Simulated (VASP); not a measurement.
# CF4 in VASP: further runs, part 3 of 3

VASP 6.6.1. Earlier steps stand in the parts before.

## Step 6: Relaxation of the atoms, PBE+D3(BJ)

Contents of INCAR:

```
SYSTEM = CF4
PREC = Accurate ; ENCUT = 520
EDIFF = 1E-7 ; ISMEAR = -1
SIGMA = 0.05 ; LREAL = Auto
LASPH = .True. ; NELM = 100
ALGO = Normal ; ISIF = 2
LWAVE = .False. ; LCHARG = .False.
GGA = PE ; IVDW = 12
IBRION = 2 ; NSW = 35
EDIFFG = -0.3
```

Contents of KPOINTS:

```
regular mesh
0
Gamma
  1 1 1
  0 0 0
```

Contents of POSCAR:

```
CF4
1.0
    8.1733020000      0.0000000000      0.0000000000
    0.0000000000      8.1733020000      0.0000000000
    0.0000000000      0.0000000000      8.1733020000
C F
6 24
Direct
    0.7593378000      0.9944553000      0.0608014000
    0.3016571000      0.8570689000      0.1332511000
    0.1976122000      0.7182891000      0.6759018000
    0.7124000000      0.4164586000      0.7358432000
    0.1285476000      0.3229959000      0.4100752000
    0.5547493000      0.9757480000      0.5213227000
    0.6440716000      1.0444295000     -0.0424719000
    0.7252902000      0.8436188000      0.1111818000
    0.9035382000      0.9952388000     -0.0143964000
    0.7644511000      1.0945340000      0.1888919000
    0.3051672000      0.9903770000      0.2263408000
    0.3337152000      0.8977438000     -0.0209141000
    0.4134740000      0.7513042000      0.1857858000
    0.1542720000      0.7888504000      0.1417919000
    0.0808995000      0.7127962000      0.7890258000
    0.1307476000      0.7043798000      0.5283052000
    0.2767048000      0.8600008000      0.6864492000
    0.3020970000      0.5959797000      0.6998269000
    0.7911523000      0.5159748000      0.8375470000
    0.6744241000      0.2786510000      0.8134059000
    0.5762750000      0.4886980000      0.6838765000
    0.8077485000      0.3825104000      0.6085433000
   -0.0259141000      0.3737027000      0.4056622000
    0.1708882000      0.2914911000      0.5639056000
    0.1438116000      0.1878613000      0.3208859000
    0.2254047000      0.4389284000      0.3498471000
    0.5605553000      0.8402100000      0.4316300000
    0.4076576000      1.0437120000      0.5073934000
    0.5828776000      0.9388505000      0.6771959000
    0.6679066000      1.0802197000      0.4690717000
```

Potentials or basis: VASP PAW PBE potentials, release 64 (C, F).

Started as:

```bash
cat potpaw_PBE.64/C/POTCAR potpaw_PBE.64/F/POTCAR > POTCAR
mpirun -np 1 vasp_gam > vasp.out
```

OUTCAR:

```text
SYSTEM = CF4
   PREC = Accurate
   ENCUT = 520
   EDIFF = 1E-7
   ISMEAR = -1
   LREAL = Auto
   LASPH = .True.
   NELM = 100
   ISIF = 2
   GGA = PE
   IVDW = 12
   IBRION = 2
   NSW = 35
   EDIFFG = -0.3
 IVDW          = 12

 ion  position               nearest neighbor table
   1  0.759  0.994  0.061-  10 1.33   8 1.33   9 1.33   7 1.33
   2  0.302  0.857  0.133-  11 1.33  14 1.33  12 1.33  13 1.33
   3  0.198  0.718  0.676-  15 1.33  18 1.33  17 1.33  16 1.33
   4  0.712  0.416  0.736-  19 1.33  20 1.33  22 1.33  21 1.33
   5  0.129  0.323  0.410-  26 1.33  24 1.33  23 1.33  25 1.33
   6  0.555  0.976  0.521-  27 1.33  30 1.33  29 1.33  28 1.33
   7  0.644  0.044  0.958-   1 1.33
   8  0.725  0.844  0.111-   1 1.33
   9  0.904  0.995  0.986-   1 1.33
  10  0.764  0.095  0.189-   1 1.33
  11  0.305  0.990  0.226-   2 1.33
  12  0.334  0.898  0.979-   2 1.33
[... 16 lines left out ...]
  29  0.583  0.939  0.677-   6 1.33
  30  0.668  0.080  0.469-   6 1.33

  LATTYP: Found a simple cubic cell.
 ALAT       =     8.1733020000

  Lattice vectors:

 A1 = (   8.1733020000,   0.0000000000,   0.0000000000)
 A2 = (   0.0000000000,   8.1733020000,   0.0000000000)
 A3 = (   0.0000000000,   0.0000000000,   8.1733020000)

Analysis of symmetry for initial positions (statically):
=====================================================================
 Subroutine PRICEL returns:
 Original cell was already a primitive cell.

 Routine SETGRP: Setting up the symmetry group for a
 simple cubic supercell.

 Subroutine GETGRP returns: Found  1 space group operations
 (whereof  1 operations were pure point group operations)
 out of a pool of 48 trial point group operations.

The static configuration has the point symmetry C_1 .

Analysis of symmetry for dynamics (positions and initial velocities):
=====================================================================
 Subroutine PRICEL returns:
 Original cell was already a primitive cell.

 Routine SETGRP: Setting up the symmetry group for a
 simple cubic supercell.

 Subroutine GETGRP returns: Found  1 space group operations
 (whereof  1 operations were pure point group operations)
 out of a pool of 48 trial point group operations.

The dynamic configuration has the point symmetry C_1 .

 Subroutine INISYM returns: Found  1 space group operations
 (whereof  1 operations are pure point group operations),
 and found     1 'primitive' translations

----------------------------------------------------------------------------------------

                                     Primitive cell

  volume of cell :     546.0000

  direct lattice vectors                    reciprocal lattice vectors
     8.173302000  0.000000000  0.000000000     0.122349572  0.000000000  0.000000000
     0.000000000  8.173302000  0.000000000     0.000000000  0.122349572  0.000000000
     0.000000000  0.000000000  8.173302000     0.000000000  0.000000000  0.122349572

  length of vectors
     8.173302000  8.173302000  8.173302000     0.122349572  0.122349572  0.122349572

  position of ions in fractional coordinates (direct lattice)
     0.759337800  0.994455300  0.060801400
     0.301657100  0.857068900  0.133251100
     0.197612200  0.718289100  0.675901800
     0.712400000  0.416458600  0.735843200
     0.128547600  0.322995900  0.410075200
     0.554749300  0.975748000  0.521322700
[... 22 lines left out ...]
     0.582877600  0.938850500  0.677195900
     0.667906600  0.080219700  0.469071700

  ion indices of the primitive-cell ions
   primitive index   ion index
                 1           1
                 2           2
                 3           3
                 4           4
                 5           5
                 6           6
[... 22 lines left out ...]
                29          29
                30          30

----------------------------------------------------------------------------------------

 KPOINTS: regular mesh

Automatic generation of k-mesh.
 Grid dimensions read from file:
 generate k-points for:    1    1    1

 Generating k-lattice:

  Cartesian coordinates                     Fractional coordinates (reciprocal lattice)
     0.122349572  0.000000000  0.000000000     1.000000000  0.000000000  0.000000000
     0.000000000  0.122349572  0.000000000     0.000000000  1.000000000  0.000000000
     0.000000000  0.000000000  0.122349572     0.000000000  0.000000000  1.000000000

  Length of vectors
     0.122349572  0.122349572  0.122349572

  Shift w.r.t. Gamma in fractional coordinates (k-lattice)
     0.000000000  0.000000000  0.000000000

 Subroutine IBZKPT returns following result:
 ===========================================

 Found      1 irreducible k-points:

 Following reciprocal coordinates:
            Coordinates               Weight
  0.000000  0.000000  0.000000      1.000000
   k-points           NKPTS =      1   k-points in BZ     NKDIM =      1   number of bands    NBANDS=    115
   number of dos      NEDOS =    301   number of ions     NIONS =     30
   total plane-waves  NPLWV = 262144
   dimension x,y,z NGX =    64 NGY =   64 NGZ =   64
   dimension x,y,z NGXF=   128 NGYF=  128 NGZF=  128
   ions per type =               6  24
   NGX,Y,Z   is equivalent  to a cutoff of  13.02, 13.02, 13.02 a.u.
   NGXF,Y,Z  is equivalent  to a cutoff of  26.04, 26.04, 26.04 a.u.
 SYSTEM =  CF4
   PREC   = accura    normal or accurate (medium, high low for compatibility)
   ISTART =      0    job   : 0-new  1-cont  2-samecut
   ICHARG =      2    charge: 1-file 2-atom 10-const
   ISPIN  =      1    spin polarized calculation?
   LNONCOLLINEAR =      F non collinear calculations
   LSORBIT =      F    spin-orbit coupling
   LASPH  =      T    aspherical Exc in radial PAW
   ENCUT  =  520.0 eV  38.22 Ry    6.18 a.u.  15.20 15.20 15.20*2*pi/ulx,y,z
   NELM   =    100;   NELMIN=  2; NELMDL= -5     # of ELM steps
   EDIFF  = 0.1E-06   stopping-criterion for ELM
   LREAL  =      T    real-space projection
   EDIFFG = -.3E+00   stopping-criterion for IOM
   NSW    =     35    number of steps for IOM
   IBRION =      2    ionic relax: 0-MD 1-quasi-New 2-CG
   NFREE  =      1    steps in history (QN), initial steepest desc. (CG)
   ISIF   =      2    stress and relaxation
   ISYM   =      2    0-nonsym 1-usesym 2-fastsym
   POTIM  = 0.5000    time-step for ionic-motion
   TEBEG  =    0.0;   TEEND  =   0.0 temperature during run
   PSTRESS=    0.0 pullay stress
   NELECT =     192.0000    total number of electrons
   NUPDOWN=      -1.0000    fix difference up-down
   EMIN   =  10.00;   EMAX   =-10.00  energy-range for DOS
   EFERMI =   0.00;   METHOD = LEGACY
   ISMEAR =    -1;   SIGMA  =   0.05  broadening in eV -4-tet -1-fermi 0-gaus
   EFERMI_NEDOS =   21; number of points for ismear=-14 and -15
   IALGO  =     38    algorithm
   IMIX   =      4    mixing-type and parameters
     AMIX     =   0.40;   BMIX     =  1.00
     AMIX_MAG =   1.60;   BMIX_MAG =  1.00
  volume/ion in A,a.u.               =      18.20       122.82
  Fermi-wavevector in a.u.,A,eV,Ry     =   1.155521  2.183617 18.166878  1.335228
  Thomas-Fermi vector in A             =   2.292148
   LORBIT       =      0    0 simple, 1 ext, 2 COOP (PROOUT), +10 PAW based schemes
   GGA     = PE    functional components
   LHFCALC =     F    Hartree Fock is set to
   AEXX    =    0.0000 exact exchange contribution
   IVDW    =    12    specifies the selected vdW correction
   LEPSILON=     F    determine dielectric tensor
   LRPA    =     F    only Hartree local field effects (RPA)
 conjugate gradient relaxation of ions
 non-spin polarized calculation
  energy-cutoff  :      520.00
  volume of cell :      546.00
 maximum number of plane-waves:      7386
 NGX is ok and might be reduce to    64
   NGX = 31   NGY = 31   NGZ = 31

--------------------------------------- Ionic step        1  -------------------------------------------

 number of electron     192.0000044 magnetization

 Free energy of the ion-electron system (eV)
  ---------------------------------------------------
  ext. energy  EPLUGINS =         0.00000000
  ---------------------------------------------------
  free energy    TOTEN  =      -152.04727740 eV

  energy without entropy =     -152.04727740  energy(sigma->0) =     -152.04727740

------------------------ aborting loop because EDIFF is reached ----------------------------------------

 Edisp (eV)   -0.91839

 E8    (eV) :    -0.2132
[... 189 lines left out ...]
  FREE ENERGIE OF THE ION-ELECTRON SYSTEM (eV)
  ---------------------------------------------------
  free  energy   TOTEN  =      -153.0970471377 eV

  energy  without entropy=     -153.0970471377  energy(sigma->0) =     -153.09704714

[... ionic steps 4 to 14 ...]

--------------------------------------- Ionic step       15  -------------------------------------------

 number of electron     192.0000038 magnetization

------------------------ aborting loop because EDIFF is reached ----------------------------------------
[... 131 lines left out ...]
--------------------------------------- Ionic step       17  -------------------------------------------

 number of electron     192.0000053 magnetization

 Free energy of the ion-electron system (eV)
  ---------------------------------------------------
  ext. energy  EPLUGINS =         0.00000000
  ---------------------------------------------------
  free energy    TOTEN  =      -153.20783869 eV

  energy without entropy =     -153.20783869  energy(sigma->0) =     -153.20783869

 E-fermi :  -5.0280     XC(G=0):  -6.5734

 val. band max:       -6.2900706878   @ k =   0.0000   0.0000   0.0000
 cond. band min:       2.4603998685   @ k =   0.0000   0.0000   0.0000
 fundamental gap:      8.7504705564
 Fermi energy:        -5.0280319942

 k-point     1 :       0.0000    0.0000    0.0000
  band No.  band energies     occupation
      1     -30.7948      2.00000
      2     -30.7377      2.00000
      3     -30.7264      2.00000
      4     -30.7039      2.00000
      5     -30.6771      2.00000
      6     -30.6355      2.00000
[... 100 lines left out ...]
    107       6.0897      0.00000
    108       6.1294      0.00000
 [bands above 108 left out]

------------------------ aborting loop because EDIFF is reached ----------------------------------------

 Edisp (eV)   -0.90017

 E8    (eV) :    -0.2072
[... 53 lines left out ...]
  FREE ENERGIE OF THE ION-ELECTRON SYSTEM (eV)
  ---------------------------------------------------
  free  energy   TOTEN  =      -154.1080080531 eV

  energy  without entropy=     -154.1080080530  energy(sigma->0) =     -154.10800805

 reached required accuracy - stopping structural energy minimisation
```

It took 24 min on 1 thread of Intel Xeon Platinum 8259CL at 2.50GHz (Skylake/Cascade Lake), shared host; peak memory 0.61 GiB.

What came out:

```yaml
Free_energy: -154.1080 eV
Energy_gained_by_relaxing: 38.1 meV/atom
Ionic_steps: 17
Pressure_after_relaxing: 0.5 GPa
Largest_force_after_relaxing: 0.242 eV/Å
Dispersion_energy_per_atom: -0.030 eV
```

Forces in eV/Å, atoms in the order of the input:
```
C   -0.028  0.019  0.035
C    0.015 -0.085  0.073
C   -0.021 -0.006 -0.033
C   -0.016  0.000 -0.043
C   -0.099 -0.005 -0.123
C   -0.026 -0.075  0.033
F   -0.048 -0.012  0.124
F    0.092 -0.011 -0.095
F    0.012 -0.021  0.073
F    0.152  0.106 -0.009
F   -0.046  0.043  0.013
F    0.031  0.089  0.045
F   -0.123 -0.011  0.069
F    0.104 -0.118  0.093
F    0.026  0.122 -0.027
F   -0.087 -0.117 -0.086
F   -0.058  0.096 -0.199
F   -0.060  0.111 -0.051
F   -0.117 -0.015  0.071
F   -0.031  0.007 -0.027
F    0.081 -0.002  0.034
F    0.022  0.025  0.059
F   -0.028 -0.057 -0.123
F    0.217  0.012 -0.078
F   -0.105 -0.098 -0.037
F   -0.004 -0.006  0.242
F    0.064 -0.029  0.103
F    0.085  0.133 -0.049
F    0.001 -0.150 -0.079
F   -0.007  0.056 -0.008
```

The path:
| step | energy change (eV) | largest force (eV/Å) | pressure (GPa) |
| --- | --- | --- | --- |
| 1 | 0.0000 | 0.8987 | 3.90 |
| 2 | -0.0114 | 1.2212 | 0.02 |
| 3 | -0.1314 | 0.6614 | 1.86 |
| 4 | -0.2320 | 0.4688 | 1.62 |
| 5 | -0.2433 | 0.8641 | 1.51 |
| 6 | -0.3061 | 0.6162 | 1.72 |
| 7 | -0.3662 | 0.7773 | 2.22 |
| 8 | -0.4275 | 0.6841 | 2.07 |
| 9 | -0.5716 | 0.5266 | 1.59 |
| 10 | -0.6813 | 0.8143 | 0.56 |
| 11 | -0.7655 | 0.6212 | 0.53 |
| 12 | -0.8517 | 1.1075 | 0.44 |
| 13 | -0.9626 | 0.7037 | 0.56 |
| 14 | -1.0929 | 0.6031 | 0.81 |
| 15 | -1.1252 | 0.3354 | 0.62 |
| 16 | -1.1258 | 0.3668 | 0.60 |
| 17 | -1.1423 | 0.2417 | 0.55 |

Final structure:
```
C F
1.0
     8.17330    0.00000    0.00000
     0.00000    8.17330    0.00000
     0.00000    0.00000    8.17330
C F
6 24
Direct
  0.77437 0.98111 0.06635
  0.30179 0.82499 0.11829
  0.16162 0.71379 0.67523
  0.70306 0.43716 0.75271
  0.13413 0.33840 0.38671
  0.58020 0.98979 0.53880
  0.62949 0.00186 0.99264
  0.77821 0.83339 0.13873
  0.89450 0.99252 0.95433
  0.79326 0.09786 0.18021
  0.34463 0.94769 0.21819
  0.32541 0.87021 0.96293
  0.39478 0.69271 0.14990
  0.14250 0.78953 0.14084
  0.04297 0.70454 0.78830
  0.09647 0.69508 0.52537
  0.23431 0.86045 0.68112
  0.27181 0.59523 0.70408
  0.78107 0.53605 0.85805
  0.64902 0.30403 0.83320
  0.57564 0.51638 0.68577
  0.80631 0.39101 0.63348
  0.00096 0.42337 0.34104
  0.13133 0.31836 0.55002
  0.13370 0.19105 0.31439
  0.26920 0.41985 0.33926
  0.57508 0.85896 0.43903
  0.44249 0.07796 0.52091
  0.59225 0.93990 0.69447
  0.71097 0.08185 0.50160
```

Caveat: the k points lie up to 0.77 Å⁻¹ apart; the relaxation stopped at a loose force limit of 0.3 eV/Å, so its end isn't a converged minimum.

## Step 7: Summary

| task | cell | pressure (GPa) | largest force (eV/Å) |
| --- | --- | --- | --- |
| single point | as given, atomic positions A | 1.0 | 4.71 |
| single point | as given, atomic positions B | 1.4 | 5.22 |
| single point | as given, atomic positions C | 2.6 | 3.21 |
| single point | as given, atomic positions D | 1.4 | 3.92 |
| relaxation of the atoms | atoms relaxed, atomic positions E | 0.5 | 0.24 |

Alike in all rows: level PBE+D3(BJ); potentials or basis VASP PAW PBE potentials, release 64 (C, F); no spin polarisation; k mesh 1 × 1 × 1; cutoff (eV) 520; smearing fermi-dirac 0.05 eV.

Caveats: all runs use coarse meshes; the atoms stand as in a frame of molecular dynamics (at least some runs); the relaxation stopped at a loose force limit of 0.3 eV/Å, so its end isn't a converged minimum (at least some runs).

Total energies depend on the potentials used, so only differences within one code and one set of settings carry meaning.
